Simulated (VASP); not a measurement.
# AcP (P6_3/mmc) in VASP: notebook, part 2 of 2

VASP 6.6.1.

## (4) Single point, PBEsol

This run uses another cell than the first one, of 37.20 Å³/atom.

INCAR

```
ALGO = Normal ; EDIFF = 1E-6
ENCUT = 520 ; GGA = PS
ISIF = 2 ; ISMEAR = 0
LASPH = T ; LCHARG = T
LELF = T ; LREAL = F
LVHAR = T ; LWAVE = F
NBANDS = 24 ; NELM = 100
PREC = Accurate ; SIGMA = 0.05
```

KPOINTS

```
k-points
0
Gamma
  4 4 4
```

POSCAR

```
AcP
1.0
    4.9770461102      0.0000000000      0.0000000000
   -2.4885230550      4.3102483673      0.0000000000
    0.0000000000      0.0000000000      6.9367838021
Ac P
2 2
Direct
    0.3333333333      0.6666666667      0.2500000000
    0.6666666667      0.3333333333      0.7500000000
    0.0000000000      0.0000000000      0.0000000000
    0.0000000000      0.0000000000      0.5000000000
```

Potentials or basis: VASP PAW PBE potentials, release 64 (Ac, P).

The run is started by

```console
> cat potpaw_PBE.64/Ac/POTCAR potpaw_PBE.64/P/POTCAR > POTCAR
> mpirun -np 1 vasp_std > vasp.out
```

OUTCAR:

```text
EDIFF = 1E-6
   ENCUT = 520
   GGA = PS
   ISIF = 2
   ISMEAR = 0
   LASPH = T
   LREAL = F
   NELM = 100
   PREC = Accurate

 ion  position               nearest neighbor table
   1  0.333  0.667  0.250-
   2  0.667  0.333  0.750-
   3  0.000  0.000  0.000-
   4  0.000  0.000  0.500-

  LATTYP: Found a hexagonal cell.
 ALAT       =     4.9770461102
 C/A-ratio  =     1.3937551810

  Lattice vectors:

 A1 = (   4.9770461102,   0.0000000000,   0.0000000000)
 A2 = (  -2.4885230550,   4.3102483673,   0.0000000000)
 A3 = (   0.0000000000,   0.0000000000,   6.9367838021)

Analysis of symmetry for initial positions (statically):
=====================================================================
 Subroutine PRICEL returns:
 Original cell was already a primitive cell.

[... 157 lines left out ...]
  ext. energy  EPLUGINS =         0.00000000
  ---------------------------------------------------
  free energy    TOTEN  =       -24.22507932 eV

  energy without entropy =      -24.22468054  energy(sigma->0) =      -24.22487993

 E-fermi :   4.7166     XC(G=0):  -8.9755

 val. band max:        4.6355939962   @ k =   0.2500   0.0000   0.0000
 cond. band min:       4.7799958998   @ k =   0.0000   0.0000   0.2500
 fundamental gap:      0.1444019036
 Fermi energy:         4.7166473495

 k-point     1 :       0.0000    0.0000    0.0000
  band No.  band energies     occupation
      1     -31.1241      2.00000
      2     -31.1061      2.00000
      3     -11.0590      2.00000
      4     -10.7298      2.00000
      5     -10.7298      2.00000
      6     -10.6555      2.00000
[... 313 lines left out ...]
     23       8.4975      0.00000
     24       8.5006      0.00000

------------------------ aborting loop because EDIFF is reached ----------------------------------------

  FORCE on cell =-STRESS in cart. coord.  units (eV):
  Direction    XX          YY          ZZ          XY          YZ          ZX
  --------------------------------------------------------------------------------------
  -------------------------------------------------------------------------------------
  Total      -12.1355155    -12.1355155     -4.8659491     -0.0000000      0.0000000      0.0000000
  in kB     -130.6582064   -130.6582064    -52.3897133     -0.0000000      0.0000000      0.0000000
  external PRESSURE =    -104.5687087 kB  Pullay stress =       0.0000000 kB

 VOLUME and BASIS-vectors are now :
 -----------------------------------------------------------------------------
  energy-cutoff  :      520.00
  volume of cell :      148.81
      direct lattice vectors                 reciprocal lattice vectors
     4.977046110  0.000000000  0.000000000     0.200922390  0.116002596  0.000000000
    -2.488523055  4.310248367  0.000000000     0.000000000  0.232005192  0.000000000
     0.000000000  0.000000000  6.936783802     0.000000000  0.000000000  0.144159027

 POSITION                                       TOTAL-FORCE (eV/Angst)
 -----------------------------------------------------------------------------------
     -0.00000      2.87350      1.73420        -0.000000      0.000000      0.000000
      2.48852      1.43675      5.20259        -0.000000      0.000000      0.000000
      0.00000      0.00000      0.00000         0.000000      0.000000      0.000000
      0.00000      0.00000      3.46839         0.000000      0.000000      0.000000
 -----------------------------------------------------------------------------------
    total drift:                               -0.000000      0.000000     -0.000000

  FREE ENERGIE OF THE ION-ELECTRON SYSTEM (eV)
  ---------------------------------------------------
  free  energy   TOTEN  =       -24.2250793185 eV

  energy  without entropy=      -24.2246805430  energy(sigma->0) =      -24.22487993
```

OSZICAR:

```text
N       E                     dE             d eps       ncg     rms          rms(c)
DAV:   1     0.297317074784E+03    0.29732E+03   -0.11644E+04   576   0.113E+03
DAV:   2     0.172309449299E+02   -0.28009E+03   -0.27296E+03   656   0.314E+02
DAV:   3    -0.218910945328E+02   -0.39122E+02   -0.37605E+02   920   0.112E+02
DAV:   4    -0.253770555924E+02   -0.34860E+01   -0.34483E+01  1008   0.304E+01
DAV:   5    -0.255401378468E+02   -0.16308E+00   -0.16294E+00   904   0.642E+00    0.132E+01
DAV:   6    -0.242312488451E+02    0.13089E+01   -0.46638E+00   864   0.704E+00    0.975E+00
DAV:   7    -0.242400721070E+02   -0.88233E-02   -0.59652E-01   944   0.392E+00    0.522E+00
DAV:   8    -0.242279405425E+02    0.12132E-01   -0.72022E-02   832   0.135E+00    0.487E-01
DAV:   9    -0.242250203365E+02    0.29202E-02   -0.91886E-03   920   0.399E-01    0.283E-01
DAV:  10    -0.242251980042E+02   -0.17767E-03   -0.29879E-03   880   0.193E-01    0.673E-02
DAV:  11    -0.242250778062E+02    0.12020E-03   -0.51428E-04   792   0.862E-02    0.221E-02
DAV:  12    -0.242250792319E+02   -0.14257E-05   -0.68938E-05   952   0.380E-02    0.525E-03
DAV:  13    -0.242250793185E+02   -0.86601E-07   -0.19684E-06   632   0.820E-03
   1 F= -.24225079E+02 E0= -.24224880E+02  d E =-.398776E-03
```

stdout:

```text
POSCAR found type information on POSCAR AcP
 POSCAR found :  2 types and       4 ions
 scaLAPACK will be used
 -----------------------------------------------------------------------------
|                                                                             |
|                                                                             |
|     You enforced a specific xc type in the INCAR file but a different       |
|     I HOPE YOU KNOW WHAT YOU ARE DOING!                                     |
|                                                                             |
 -----------------------------------------------------------------------------

 LDA part: xc-table for (Slater+PW92), standard interpolation
 POSCAR, INCAR and KPOINTS ok, starting setup
 FFT: planning ... GRIDC
 FFT: planning ... GRID_SOFT
 FFT: planning ... GRID
 WAVECAR not read
 entering main loop
```

It took 27 s on 1 thread of AMD EPYC 9R45 (Zen 5), shared host; peak memory 0.26 GiB.

Results:

```yaml
Free_energy: -24.2251 eV
Pressure: -10.5 GPa
Band_gap_on_the_k_mesh: 0.14 eV (least direct gap 0.39 eV)
```

Levels at points of the mesh, in eV from the valence-band top:
```csv
k point,band 14,band 15,band 16,band 17,band 18,band 19
"(0.00, 0.00, 0.00)",-1.40,-1.40,-0.33,1.03,1.16,1.16
"(0.50, 0.00, 0.00)",-1.60,-1.43,-0.34,0.85,1.91,2.13
"(0.00, 0.00, 0.50)",-1.93,-1.93,-1.93,1.10,1.10,2.33
"(0.50, 0.00, 0.50)",-1.74,-1.52,-1.52,0.79,0.79,2.70
```

Caveat: the stress differs along the axes, from -13 to -5 GPa; the PAW data sets were made with another functional, which shifts forces and pressure a little; spin-orbit coupling is left out, which moves the levels of the heavy elements. A k mesh can miss the band edges.

## (5) The runs side by side

```csv
task,cell,k mesh,cutoff (eV),gap on the mesh (eV),pressure (GPa)
single point,"a = 4.273, b = 4.273, c = 7.465 Å, angles 90.0, 90.0, 120.0°, 4 atoms",10 × 10 × 6,520,none,0.1
relaxation of shape and atoms at fixed volume,"relaxed from a = 4.281, b = 4.281, c = 7.439 Å, angles 90.0, 90.0, 120.0°, 4 atoms",10 × 10 × 6,600,none,0.1
single point,"a = 4.977, b = 4.977, c = 6.937 Å, angles 90.0, 90.0, 120.0°, 4 atoms",4 × 4 × 4,520,0.14,-10.5
```

Alike in all rows: level PBEsol; potentials or basis VASP PAW PBE potentials, release 64 (Ac, P); no spin polarisation; smearing gaussian 0.05 eV.

Caveats: the PAW data sets were made with another functional, which shifts forces and pressure a little; spin-orbit coupling is left out, which moves the levels of the heavy elements; the stress differs along the axes, from -13 to -5 GPa (at least some runs).

Absolute energies hang on the potentials; compare differences alone.

The gap in the log of VASP goes by the Fermi energy; the results here count the filled bands.